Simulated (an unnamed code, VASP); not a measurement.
**One calculation of ZrSiRu4, two programs**

```
Zr Si Ru
1.0
     0.00000    3.44270    3.44270
     3.44270    0.00000    3.44270
     3.44270    3.44270    0.00000
Zr Si Ru
1 1 4
Direct
  0.50000 0.50000 0.50000
  0.25000 0.25000 0.25000
  0.37211 0.87596 0.87596
  0.87596 0.37211 0.87596
  0.87596 0.87596 0.37211
  0.87596 0.87596 0.87596
```

Change from the starting cell: species swapped into the DyNi4Au type (F-43m, No. 216).

Alike in both runs: task relaxation of cell and atoms; functional PBE; k mesh 4 × 4 × 4; occupations gaussian, width 0.1 eV; no spin polarisation.

|  | VASP | unnamed code |
| --- | --- | --- |
| version | VASP 6.6.1 | unnamed code |
| potentials or method | VASP PAW PBE potentials, release 64 (Zr_sv, Si, Ru_pv), cutoff 600 eV | scalar-relativistic, plane waves, PAW |
| valence electrons in the cell | 72 | 80 |

```csv
,VASP,unnamed code,unnamed code less VASP
"gap on the k mesh at the Fermi level, each at its own relaxed structure (eV)",none,none,-
relaxed volume (Å³/atom),15.70,15.70,-0.004
relaxed cell length with the largest relative difference (Å),5.107,5.107,-0.0004
```

A gap of «none» marks a metal or a gap that the smearing closes. VASP's potentials hold 72 valence electrons a cell and the unnamed code's 80, so a difference there can come from the potentials and not from the codes.

The k mesh is coarse, so the values compare programs but aren't converged. Noted on VASP's run: the volume moved by over 15 %.

Time and hardware:

- unnamed code: 8.3 s of wall time on 1 thread of an Intel Xeon Platinum 8488C (Sapphire Rapids), started by `dft run input.yaml --threads 1 --pin off --max-ram 2560MiB --backend cpu --events-out ev --progress --plain --runs-dir out`.

Each run was timed once on a shared host, so it is rough. The unnamed code's time covers its whole relaxation, of 4 steps. The unnamed code was a development build. These times show the scale of the cost.
